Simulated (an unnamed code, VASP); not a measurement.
# LaN: VASP beside the unnamed code

File INCAR:

```
SYSTEM = LaN
PREC = Accurate
ENCUT = 520
EDIFF = 1E-6
ISMEAR = 0
SIGMA = 0.01
LREAL = .False.
LASPH = .True.
NELM = 80
ALGO = Normal
ISIF = 2
LWAVE = .False.
LCHARG = .False.
GGA = CA
NBANDS = 24
```

Contents of KPOINTS:

```
Automatic mesh
0
Gamma
  6 6 4
  0 0 0
```

File POSCAR:

```
LaN
1.0
    4.1362225300      0.0000000000      0.0000000000
   -2.0681112700      3.5820737900      0.0000000000
    0.0000000000      0.0000000000      5.9225931000
La N
2 2
Direct
    0.3292203135      0.6644261409      0.9904496029
    0.6663603738      0.3346753056      0.4937187190
    0.3302665050      0.6621805751      0.4052145078
    0.6522147055      0.3267433275      0.9076374377
```

Input for the unnamed code:

```yaml
crystal:
  lattice:
    - [4.13622253, 0.0, 0.0]
    - [-2.06811127, 3.58207379, 0.0]
    - [0.0, 0.0, 5.9225931]
  atoms:
    - { symbol: La, position: [0.3292203134506849, 0.664426140862858, 0.9904496029235886] }
    - { symbol: La, position: [0.6663603737949937, 0.33467530562640546, 0.49371871899744896] }
    - { symbol: "N", position: [0.3302665050412031, 0.6621805751168506, 0.40521450781548435] }
    - { symbol: "N", position: [0.6522147054718035, 0.3267433275465971, 0.9076374377345547] }
basis:
  ecutwfc: 550.0
kpoints:
  mp_grid:
    grid: [6, 6, 4]
hamiltonian:
  xc: lda
scf:
  occupations:
    method: fixed
output:
  forces: true
```

Alike in both runs: task single point; functional LDA; k mesh 6 × 6 × 4; no spin polarisation.

```csv
,VASP,unnamed code
version,VASP 6.6.1,unnamed code
potentials or method,"VASP PAW LDA potentials, release 64 (La, N), cutoff 520 eV","plane waves, PAW"
occupations,"gaussian, width 0.01 eV",fixed
valence electrons in the cell,32,32
```

|  | VASP | unnamed code | unnamed code less VASP |
| --- | --- | --- | --- |
| rms of the force components (eV/Å) | 0.117 | 0.117 | +0.0003 |

LDA's correlation is that of Perdew and Zunger in VASP and of Perdew and Wang (1992) in the unnamed code. Atom by atom the forces differ by 0.001 eV/Å (rms over components).

Neither program's run includes spin-orbit coupling.
